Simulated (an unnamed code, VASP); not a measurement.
Ge in VASP and in the unnamed code

```
CELL_PARAMETERS angstrom
-0.10269 2.84766 2.84766
2.84766 -0.10269 2.84766
2.84766 2.84766 -0.10269
ATOMIC_POSITIONS crystal
Ge 0.99766 0.99766 0.99766
Ge 0.25234 0.25234 0.25234
```

Change from the starting cell: epitaxial_111 strain +4.0%.

Alike in both runs: task single point; functional r2SCAN; k mesh 8 × 8 × 8; occupations fermi-dirac, width 0.02 eV; non-collinear spin, spin-orbit coupling.

```csv
,VASP,unnamed code
version,VASP 6.6.1,unnamed code
potentials or method,"VASP PAW PBE potentials, release 64 (Ge_d)","plane waves, PAW"
plane-wave cutoff (eV),520,500
valence electrons in the cell,28,28
```

```csv
,VASP,unnamed code,unnamed code less VASP
pressure (GPa),-3.6,-3.7,-0.01
"traceless stress, the component that is largest in VASP (GPa)",1.84,1.83,-0.009
```

VASP's potentials were made for PBE, not for r2SCAN.

How long it took:

- unnamed code: 19 s of wall time on 1 NVIDIA H100 GPU, with 2 threads of an AMD EPYC 7R13 (Zen 3).

Each time is that of a single run on a host shared with other jobs, which can slow it. A run may also have computed things that aren't shown. The unnamed code was a development build. These times show the scale of the cost.
